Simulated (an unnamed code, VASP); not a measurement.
**One calculation of GeSe, two programs**

Contents of INCAR:

```
PREC = Accurate
ENCUT = 500
EDIFF = 1E-6
ISMEAR = -1
SIGMA = 0.05
LREAL = False
LASPH = True
NELM = 120
ALGO = Normal
ISIF = 2
LWAVE = False
LCHARG = False
GGA = RP
IVDW = 12
NBANDS = 50
GGA_COMPAT = False
```

KPOINTS

```
Automatic mesh
0
Gamma
  3 7 6
```

The input POSCAR:

```
GeSe
1.0
   10.9319899672      0.0000000000      0.0000000000
    0.0000000000      3.8702689226      0.0000000000
    0.0000000000      0.0000000000      4.4376381887
Se Ge
4 4
Direct
    0.1480000000      0.2500000000      0.5030000000
    0.6480000000      0.2500000000      0.9970000000
    0.3520000000      0.7500000000      0.0030000000
    0.8520000000      0.7500000000      0.4970000000
    0.8790000000      0.2500000000      0.1060000000
    0.3790000000      0.2500000000      0.3940000000
    0.6210000000      0.7500000000      0.6060000000
    0.1210000000      0.7500000000      0.8940000000
```

input.yaml

```yaml
crystal:
  lattice:
    - [10.9319899672, 0.0, 0.0]
    - [0.0, 3.8702689226, 0.0]
    - [0.0, 0.0, 4.4376381887]
  atoms:
    - { symbol: Se, position: [0.148, 0.25, 0.503] }
    - { symbol: Se, position: [0.648, 0.25, 0.997] }
    - { symbol: Se, position: [0.352, 0.75, 0.003] }
    - { symbol: Se, position: [0.852, 0.75, 0.497] }
    - { symbol: Ge, position: [0.879, 0.25, 0.106] }
    - { symbol: Ge, position: [0.379, 0.25, 0.394] }
    - { symbol: Ge, position: [0.621, 0.75, 0.606] }
    - { symbol: Ge, position: [0.121, 0.75, 0.894] }
hamiltonian:
  xc: rpbe
  pseudopotentials: { kind: paw }
  dispersion: d3bj
kpoints:
  mp_grid: { grid: [3, 7, 6] }
scf:
  occupations: { method: fermi_dirac, width: 0.05 }
output:
  forces: true
  stress: true
  eigenvalues: true
```

Alike in both runs: task single point; functional RPBE; dispersion D3(BJ); k mesh 3 × 7 × 6; occupations fermi-dirac, width 0.05 eV; no spin polarisation.

```csv
,VASP,unnamed code
version,VASP 6.6.1,unnamed code
potentials or method,"VASP PAW PBE potentials, release 64 (Se, Ge_d)",unnamed-code PAW
plane-wave cutoff (eV),500,420
valence electrons in the cell,80,120
```

```csv
,VASP,unnamed code,unnamed code less VASP
gap on the k mesh at the Fermi level (eV),0.75,0.76,+0.007
least direct gap on the mesh (eV),0.83,0.84,+0.009
pressure (GPa),-3.9,-3.9,-0.01
"traceless stress, the component that is largest in VASP (GPa)",0.24,0.24,-0.006
rms of the force components (eV/Å),0.058,0.057,-0.0004
```

VASP's potentials were made for PBE, not for RPBE. Atom by atom the forces differ by 0.008 eV/Å (rms over components). VASP's potentials hold 80 valence electrons a cell and the unnamed code's 120, so a difference there can come from the potentials and not from the codes.

Noted on the unnamed code's run: odd divisions of the mesh miss points on the zone boundary, where band edges often lie, so the gap on the mesh can be too wide.

Run times:

- unnamed code: 15 s of wall time on 2 threads of an Arm Neoverse V1, started by `dft run input.yaml --threads 2 --pin off --max-ram 5120MiB --backend cpu --events-out ev --progress --plain --runs-dir out`.

Each time is that of a single run on a shared host, so it is rough. A time includes anything else that the run computed. The unnamed code was a development build.
